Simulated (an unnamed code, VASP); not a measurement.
One calculation of Ti3Si2, two programs

```xyz
5
Lattice="4.3136 0.0000 0.0000 -2.1568 3.7357 0.0000 0.0000 0.0000 5.4296" Properties=species:S:1:pos:R:3 pbc="T T T"
Ti    0.0000    0.0000    4.1307
Ti    0.0000    0.0000    1.2989
Ti    2.1568    1.2452    0.0000
Si    2.1568    1.2452    2.7148
Si    0.0000    2.4905    0.0000
```

Change from the starting cell: species swapped into the Fe3Ge2 type (P-6m2, No. 187).

Alike in both runs: functional PBE; k mesh 12 × 12 × 8; occupations gaussian, width 0.1 eV; no spin polarisation.

The unnamed code relaxed the structure, and its values are those at the end. VASP's run is a single point on that final structure, the one shown.

```csv
,VASP,unnamed code
version,VASP 6.6.1,unnamed code
potentials or method,"VASP PAW PBE potentials, release 64 (Ti_sv, Si)","scalar-relativistic, plane waves, PAW"
plane-wave cutoff (eV),520,420
valence electrons in the cell,44,44
```

|  | VASP | unnamed code | unnamed code less VASP |
| --- | --- | --- | --- |
| gap on the k mesh at the Fermi level (eV) | none | none | - |
| pressure (GPa) | -0.1 | 0.0 | +0.07 |
| rms of the force components (eV/Å) | 0.006 | 0.000 | -0.0055 |

A gap of «none» marks a metal or a gap that the smearing closes.

Cost of the runs:

- unnamed code: 192 s of wall time on 1 thread of an Intel Xeon at 2.5 GHz (Skylake/Cascade Lake), started by `dft run input.yaml --threads 1 --pin off --max-ram 2560MiB --backend cpu --events-out ev --progress --plain --runs-dir out`.

Each run was timed once on a host shared with other jobs, which can slow it. The unnamed code's time covers its whole relaxation, of 5 steps. The unnamed code was a development build.
